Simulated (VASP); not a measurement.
Set up this calculation in VASP 6.6.1, as the native input.

* Task: single point
* Functional: PBE
* Potentials or basis: VASP PAW PBE potentials, release 64 (Ag, P)
* Cutoff: 500 eV
* k mesh: 6 × 6 × 6
* Occupations: gaussian, width 0.1 eV
* Spin: no spin polarisation
* Dipole correction: no
* Further INCAR settings: ALGO = Normal; EDIFF = 1e-06; NBANDS = 21

The structure of AgP3 lies in POSCAR:

```
AgP3
1.0
   -2.0006057114      2.0006057114      4.4688854853
    2.0006057114     -2.0006057114      4.4688854853
    2.0006057114      2.0006057114     -4.4688854853
Ag P
1 3
Direct
    0.0000000000      0.0000000000      0.0000000000
    0.5000000000      0.5000000000      0.0000000000
    0.2500000000      0.7500000000      0.5000000000
    0.7500000000      0.2500000000      0.5000000000
```

The input as run:

INCAR

```
SYSTEM = AgP3
ALGO = Normal
EDIFF = 1E-6
ENCUT = 500
GGA = PE
GGA_COMPAT = .False.
ISIF = 2
ISMEAR = 0
LASPH = .True.
LCHARG = .False.
LREAL = .False.
LWAVE = .False.
NBANDS = 21
NELM = 120
PREC = Accurate
SIGMA = 0.1
```

KPOINTS

```
k-points
0
Gamma
  6 6 6
  0 0 0
```

Potentials or basis: VASP PAW PBE potentials, release 64 (Ag, P).

Command:

```sh
$ cat potpaw_PBE.64/Ag/POTCAR potpaw_PBE.64/P/POTCAR > POTCAR
$ mpirun -np 1 vasp_std > vasp.out
```

Results of the run:

* Pressure: -6.8 GPa
* Band gap on the k mesh: zero (bands 13 and 14 overlap by 0.77 eV)

Caveat: the cell stands under tension.

Wall time 46 s on 1 thread of Intel(R) Xeon(R) Processor (Emerald Rapids), on a shared host, peak memory 0.25 GiB.
